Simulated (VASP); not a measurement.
# WSe2: single point with PBE+D3(BJ)

The system is WSe2, a slab with vacuum.

```xyz
6
Lattice="3.2855 0.0000 0.0000 -1.6427 2.8453 0.0000 0.0000 0.0000 24.2386" Properties=species:S:1:pos:R:3 pbc="T T T"
Se    0.0000    1.8969    4.5000
Se    0.0000    1.8969    7.8693
Se    0.0000    2.8453   11.4293
Se    0.0000    2.8453   14.7986
W     1.6427    0.9484    6.1847
W     1.6427    1.8969   13.1140
```

This cell differs from its parent crystal: layers slid over each other.

- Program: VASP 6.6.1
- Task: single point
- Functional: PBE
- Dispersion: D3(BJ)
- Potentials or basis: VASP PAW PBE potentials, release 64 (Se, W_sv)
- Cutoff: 520 eV
- k mesh: 9 × 9 × 1
- Occupations: gaussian, width 0.05 eV
- Spin: no spin polarisation

The largest force is 0.083 eV/Å and the band gap on the k mesh is 1.54 eV (least direct gap 1.65 eV). The dispersion energy per atom is -0.385 eV.

Forces in eV/Å, atoms in the order of the input:
```
Se   0.000  0.002 -0.039
Se   0.000 -0.041  0.072
Se   0.000  0.039 -0.070
Se   0.000  0.000  0.040
W    0.000 -0.010  0.024
W    0.000  0.011 -0.027
```

Levels at points of the mesh, in eV from the valence-band top:
```
           k point  band 24  band 25  band 26  band 27  band 28  band 29
(0.00, 0.00, 0.00)    -1.18    -0.60    -0.11     2.95     2.96     2.97
```

Run time: 3.7 min on 1 thread of AMD EPYC 7R13 Processor (Zen 3), on a shared host, peak memory 0.39 GiB.

Caveat: the cell differs from its parent crystal (layers slid over each other); spin-orbit coupling is left out, which moves the levels of the heavy elements.
